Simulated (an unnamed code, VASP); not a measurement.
**TiAl in VASP and in the unnamed code**

The input INCAR:

```
ALGO = Fast ; EDIFF = 1E-6
ENCUT = 520 ; ISIF = 2
ISMEAR = 0 ; LASPH = True
LCHARG = True ; LELF = True
LREAL = False ; LVHAR = True
LWAVE = False ; NBANDS = 14
NELM = 60 ; PREC = Accurate
SIGMA = 0.15
```

Contents of KPOINTS:

```
k-points
0
Gamma
  16 16 16
```

Contents of POSCAR:

```
TiAl
1.0
    3.2742491969      0.0000000000      0.0000000000
    0.0000000000      3.2742491969      0.0000000000
    0.0000000000      0.0000000000      2.9294707565
Ti Al
1 1
Direct
    0.0000000000      0.0000000000      0.0000000000
    0.5000000000      0.5000000000      0.5000000000
```

Input for the unnamed code:

```yaml
crystal:
  lattice:
    - [3.2742491969, 0.0, 0.0]
    - [0.0, 3.2742491969, 0.0]
    - [0.0, 0.0, 2.9294707565]
  atoms:
    - { symbol: Ti, position: [0.0, 0.0, 0.0] }
    - { symbol: Al, position: [0.5, 0.5, 0.5] }
basis:
  ecutwfc: 520.0
kpoints:
  mp_grid: { grid: [16, 16, 16] }
hamiltonian:
  xc: lda
  pseudopotentials: { kind: paw, paw: { folder: soft_1 } }
scf:
  occupations: { method: gaussian, width: 0.15 }
output:
  forces: true
  stress: true
  eigenvalues: true
```

Alike in both runs: task single point; functional LDA; k mesh 16 × 16 × 16; occupations gaussian, width 0.15 eV; no spin polarisation.

```csv
,VASP,unnamed code
version,VASP 6.6.1,unnamed code
potentials or method,"VASP PAW LDA potentials, release 64 (Ti_sv, Al)","scalar-relativistic, plane waves, PAW"
plane-wave cutoff (eV),520,520
valence electrons in the cell,15,15
```

|  | VASP | unnamed code | unnamed code less VASP |
| --- | --- | --- | --- |
| gap on the k mesh at the Fermi level (eV) | none | none | - |
| pressure (GPa) | -2.9 | -3.1 | -0.16 |
| traceless stress, the component that is largest in VASP (GPa) | -1.19 | -1.18 | +0.015 |

The unnamed code warns that its potentials were made for another functional, while VASP's fit it. LDA's correlation is that of Perdew and Zunger in VASP and of Perdew and Wang (1992) in the unnamed code. A gap of «none» marks a metal or a gap that the smearing closes.

Time and hardware:

|  | VASP | unnamed code |
| --- | --- | --- |
| wall time | not given | 4.3 s |
| run on | 1 core | 1 thread |
| processor | Intel Xeon 8259CL | AMD EPYC 9R45 (Zen 5) |
| launch command | `mpirun -np 1 vasp_std > vasp.out` | `dft run input.yaml --threads 1 --pin off --max-ram 2048MiB --backend cpu --events-out ev --progress --plain --runs-dir out` |

Each time is that of a single run on a shared host, so it is rough. A run may also have computed things that aren't shown. The unnamed code was a development build.
